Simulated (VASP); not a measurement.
# TePtSe in VASP: single point with PBE+D3(BJ)

Aim: the single point of TePtSe with PBE+D3(BJ).

All numbers are computed with VASP 6.6.1; they aren't measurements. Logs are shortened: lines on timing, memory, paths and dates and some standing lists are left out, and cuts for length are marked.

### Step 1. The cell of the first run

The cell holds a slab with vacuum, 3 atoms: a = 3.849 Å, b = 3.849 Å, c = 32.000 Å, α = 90.00°, β = 90.00°, γ = 120.00°.

### Step 2. Single point, PBE+D3(BJ)

Contents of INCAR:

```
SYSTEM = TePtSe
ALGO = Normal
DIPOL = 0.5 0.5 0.500
EDIFF = 1E-6
ENCUT = 400
GGA = PE
GGA_COMPAT = .FALSE.
IDIPOL = 3
ISIF = 2
ISMEAR = 0
IVDW = 12
LASPH = .TRUE.
LCHARG = .TRUE.
LDIPOL = .TRUE.
LELF = .TRUE.
LREAL = .FALSE.
LVACPOTAV = .TRUE.
LVHAR = .TRUE.
LWAVE = .FALSE.
NBANDS = 18
NELM = 120
NELMDL = -8
PREC = Accurate
SIGMA = 0.1
```

Contents of KPOINTS:

```
k-points
0
G
  6 6 1
  0 0 0
```

Contents of POSCAR:

```
TePtSe
1.0
    3.8489996283      0.0000000000      0.0000000000
   -1.9244998142      3.3333314573      0.0000000000
    0.0000000000      0.0000000000     32.0000000000
Pt Se Te
1 1 1
Direct
    0.0000000000      0.0000000000      0.5012837242
    0.3333333333      0.6666666667      0.5419770548
    0.6666666667      0.3333333333      0.4567392210
```

Potentials or basis: VASP PAW PBE potentials, release 64 (Pt, Se, Te).

Command:

```
$ cat potpaw_PBE.64/Pt/POTCAR potpaw_PBE.64/Se/POTCAR potpaw_PBE.64/Te/POTCAR > POTCAR
$ mpirun -np 1 vasp_std > vasp.out
```

OUTCAR:

```text
SYSTEM = TePtSe
   EDIFF = 1E-6
   ENCUT = 400
   GGA = PE
   ISIF = 2
   ISMEAR = 0
   IVDW = 12
   LASPH = .TRUE.
   LREAL = .FALSE.
   NELM = 120
   NELMDL = -8
   PREC = Accurate
 IVDW          = 12

 ion  position               nearest neighbor table
   1  0.000  0.000  0.501-   2 2.58   2 2.58   2 2.58   3 2.64   3 2.64   3 2.64
   2  0.333  0.667  0.542-   1 2.58   1 2.58   1 2.58
   3  0.667  0.333  0.457-   1 2.64   1 2.64   1 2.64

  LATTYP: Found a hexagonal cell.
 ALAT       =     3.8489996283
 C/A-ratio  =     8.3138485555

  Lattice vectors:

 A1 = (   3.8489996283,   0.0000000000,   0.0000000000)
 A2 = (  -1.9244998142,   3.3333314573,   0.0000000000)
 A3 = (   0.0000000000,   0.0000000000,  32.0000000000)

Analysis of symmetry for initial positions (statically):
=====================================================================
 Subroutine PRICEL returns:
 Original cell was already a primitive cell.

 Routine SETGRP: Setting up the symmetry group for a
 hexagonal supercell.

 Subroutine GETGRP returns: Found  6 space group operations
 (whereof  6 operations were pure point group operations)
 out of a pool of 24 trial point group operations.

The static configuration has the point symmetry C_3v.

Analysis of symmetry for dynamics (positions and initial velocities):
=====================================================================
 Subroutine PRICEL returns:
 Original cell was already a primitive cell.

 Routine SETGRP: Setting up the symmetry group for a
 hexagonal supercell.

 Subroutine GETGRP returns: Found  6 space group operations
 (whereof  6 operations were pure point group operations)
 out of a pool of 24 trial point group operations.

The dynamic configuration has the point symmetry C_3v.

 Subroutine INISYM returns: Found  6 space group operations
 (whereof  6 operations are pure point group operations),
 and found     1 'primitive' translations

----------------------------------------------------------------------------------------

                                     Primitive cell

  volume of cell :     410.5597

  direct lattice vectors                    reciprocal lattice vectors
     3.848999628  0.000000000  0.000000000     0.259807767  0.150000084  0.000000000
    -1.924499814  3.333331457  0.000000000     0.000000000  0.300000169  0.000000000
     0.000000000  0.000000000 32.000000000     0.000000000  0.000000000  0.031250000

[... 71 lines left out ...]
   IBRION =     -1    ionic relax: 0-MD 1-quasi-New 2-CG
   NFREE  =      0    steps in history (QN), initial steepest desc. (CG)
   ISIF   =      2    stress and relaxation
   ISYM   =      2    0-nonsym 1-usesym 2-fastsym
   POTIM  = 0.5000    time-step for ionic-motion
   TEBEG  =    0.0;   TEEND  =   0.0 temperature during run
   PSTRESS=    0.0 pullay stress
   NELECT =      22.0000    total number of electrons
   NUPDOWN=      -1.0000    fix difference up-down
   EMIN   =  10.00;   EMAX   =-10.00  energy-range for DOS
   EFERMI =   0.00;   METHOD = LEGACY
   ISMEAR =     0;   SIGMA  =   0.10  broadening in eV -4-tet -1-fermi 0-gaus
   EFERMI_NEDOS =   21; number of points for ismear=-14 and -15
   IALGO  =     38    algorithm
   IMIX   =      4    mixing-type and parameters
     AMIX     =   0.40;   BMIX     =  1.00
     AMIX_MAG =   1.60;   BMIX_MAG =  1.00
  volume/ion in A,a.u.               =     136.85       923.53
  Fermi-wavevector in a.u.,A,eV,Ry     =   0.617197  1.166333  5.182892  0.380932
  Thomas-Fermi vector in A             =   1.675196
   LORBIT       =      0    0 simple, 1 ext, 2 COOP (PROOUT), +10 PAW based schemes
   GGA     = PE    functional components
   LHFCALC =     F    Hartree Fock is set to
   AEXX    =    0.0000 exact exchange contribution
   IVDW    =    12    specifies the selected vdW correction
   LEPSILON=     F    determine dielectric tensor
   LRPA    =     F    only Hartree local field effects (RPA)
 non-spin polarized calculation
 Gauss-broadening in eV      SIGMA  =   0.10
  energy-cutoff  :      400.00
  volume of cell :      410.56
 maximum number of plane-waves:      7521
 NGX is ok and might be reduce to    28
   NGX = 13   NGY = 13   NGZ =105

 number of electron      22.0000009 magnetization

 dipolmoment           0.000000      0.000000      0.056674 electrons x Angstroem

 Free energy of the ion-electron system (eV)
  ---------------------------------------------------
  ext. energy  EPLUGINS =         0.00000000
  ---------------------------------------------------
  free energy    TOTEN  =       -13.80096544 eV

  energy without entropy =      -13.80096544  energy(sigma->0) =      -13.80096544

 E-fermi :  -2.7482     XC(G=0):  -2.1823

 val. band max:       -3.1932922441   @ k =   0.0000   0.0000   0.0000
 cond. band min:      -2.2180934645   @ k =   0.3333   0.3333   0.0000
 fundamental gap:      0.9751987796
 Fermi energy:        -2.7482487979

 k-point     1 :       0.0000    0.0000    0.0000
  band No.  band energies     occupation
      1     -16.7858      2.00000
      2     -14.7300      2.00000
      3      -8.3553      2.00000
      4      -8.2744      2.00000
      5      -8.2744      2.00000
      6      -6.3425      2.00000
[... 124 lines left out ...]
      5      -7.9879      2.00000
      6      -6.7855      2.00000
[... 10 lines left out ...]
     17       4.6995      0.00000
     18       5.1688      0.00000

------------------------ aborting loop because EDIFF is reached ----------------------------------------

 vacuum level on the upper side and lower side of the slab       (xc-potential included)         0.126        -0.396

 Edisp (eV)   -0.96355

 E8    (eV) :    -0.4578

  FORCE on cell =-STRESS in cart. coord.  units (eV):
  Direction    XX          YY          ZZ          XY          YZ          ZX
  --------------------------------------------------------------------------------------
  -------------------------------------------------------------------------------------
  Total      -0.07380    -0.07380    -0.06863     0.00000     0.00000     0.00000
  in kB      -0.28800    -0.28800    -0.26782     0.00000     0.00000     0.00000
  external pressure =       -0.28 kB  Pullay stress =        0.00 kB

 VOLUME and BASIS-vectors are now :
 -----------------------------------------------------------------------------
  energy-cutoff  :      400.00
  volume of cell :      410.56
      direct lattice vectors                 reciprocal lattice vectors
     3.848999628  0.000000000  0.000000000     0.259807767  0.150000084  0.000000000
    -1.924499814  3.333331457  0.000000000     0.000000000  0.300000169  0.000000000
     0.000000000  0.000000000 32.000000000     0.000000000  0.000000000  0.031250000

 POSITION                                       TOTAL-FORCE (eV/Angst)
 -----------------------------------------------------------------------------------
      0.00000      0.00000     16.04108        -0.000000      0.000000     -0.017176
     -0.00000      2.22222     17.34327        -0.000000      0.000000     -0.007775
      1.92450      1.11111     14.61566         0.000000     -0.000000      0.024951
 -----------------------------------------------------------------------------------
    total drift:                                0.000000     -0.000000     -0.000014

  FREE ENERGIE OF THE ION-ELECTRON SYSTEM (eV)
  ---------------------------------------------------
  free  energy   TOTEN  =       -14.7645165354 eV

  energy  without entropy=      -14.7645165354  energy(sigma->0) =      -14.76451654

 vacuum level on the upper side and lower side of the slab         2.384         1.584
```

OSZICAR:

```text
N       E                     dE             d eps       ncg     rms          rms(c)
DAV:   1     0.147583346034E+03    0.14758E+03   -0.55752E+03   260   0.671E+02
DAV:   2     0.212010475775E+01   -0.14546E+03   -0.13726E+03   404   0.130E+02
DAV:   3    -0.142451689503E+02   -0.16365E+02   -0.16277E+02   310   0.563E+01
[... 17 lines left out ...]
DAV:  21    -0.138009512056E+02   -0.16122E-04   -0.75576E-07   274   0.235E-03    0.933E-04
DAV:  22    -0.138009590355E+02   -0.78298E-05   -0.15094E-07   262   0.106E-03    0.470E-04
DAV:  23    -0.138009633240E+02   -0.42886E-05   -0.98896E-08   262   0.119E-03    0.507E-04
DAV:  24    -0.138009647900E+02   -0.14660E-05   -0.18736E-08   256   0.406E-04    0.342E-04
DAV:  25    -0.138009654449E+02   -0.65487E-06   -0.12514E-08   244   0.549E-04
   1 F= -.14764517E+02 E0= -.14764517E+02  d E =-.784266E-11
```

Run time: 1.8 min. Hardware: 1 thread of Intel Xeon 8481C, shared host; peak memory 0.43 GiB.

Results:

```yaml
Free_energy: -14.7645 eV
Largest_force: 0.025 eV/Å
Band_gap_on_the_k_mesh: 0.98 eV (least direct gap 1.47 eV)
Dispersion_energy_per_atom: -0.321 eV
Ionisation_potential_of_the_upper_face: 5.58 eV
```

Forces in eV/Å, atoms in the order of the input:
```
Pt   0.000  0.000 -0.017
Se   0.000  0.000 -0.008
Te   0.000  0.000  0.025
```

Levels at points of the mesh, in eV from the valence-band top:
```csv
k point,band 8,band 9,band 10,band 11,band 12,band 13,band 14,band 15
"(0.00, 0.00, 0.00)",-1.77,-0.65,0.00,0.00,2.70,2.70,3.82,4.76
"(0.50, 0.00, 0.00)",-2.65,-2.35,-1.91,-1.56,1.97,2.34,3.73,5.43
```

Caveat: spin-orbit coupling is left out, which moves the levels of the heavy elements.
